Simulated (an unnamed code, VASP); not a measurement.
# One calculation of TiBr2F, two programs

```
Ti Br F
1.0
     3.66826    0.00000    0.00000
    -1.83413    3.17681    0.00000
     0.00000    0.00000    9.19280
Ti Br F
1 2 1
Direct
  0.00000 0.00000 0.00000
  0.00000 0.00000 0.74779
  0.00000 0.00000 0.25221
  0.00000 0.00000 0.50000
```

Alike in both runs: task relaxation of cell and atoms; functional PBE; k mesh 12 × 12 × 6; occupations gaussian, width 0.1 eV; no spin polarisation.

|  | VASP | unnamed code |
| --- | --- | --- |
| version | VASP 6.6.1 | unnamed code |
| potentials or method | VASP PAW PBE potentials, release 64 (Ti_sv, Br, F) | scalar-relativistic, plane waves, PAW |
| plane-wave cutoff (eV) | 600 | 420 |
| valence electrons in the cell | 33 | 33 |

|  | VASP | unnamed code | unnamed code less VASP |
| --- | --- | --- | --- |
| gap on the k mesh at the Fermi level, each at its own relaxed structure (eV) | none | none | - |
| relaxed volume (Å³/atom) | 27.14 | 27.31 | +0.167 |
| relaxed length of the cell vector where the two differ most in proportion (Å) | 3.679 | 3.689 | +0.0107 |

A gap of «none» marks a metal or a gap that the smearing closes.

Time and hardware:

|  | VASP | unnamed code |
| --- | --- | --- |
| wall time | not given | 176 s |
| run on | 1 core | 1 thread |
| processor | virtual AMD Turin | Intel Xeon at 2.5 GHz (Skylake/Cascade Lake) |
| launch command | `mpirun -np 1 vasp_std > vasp.out` | `dft run input.yaml --threads 1 --pin off --max-ram 2560MiB --backend cpu --events-out ev --progress --plain --runs-dir out` |

Each time is that of a single run on a host shared with other jobs, which can slow it. The unnamed code's time covers its whole relaxation, of 6 steps. The unnamed code was a development build. These times show the scale of the cost.
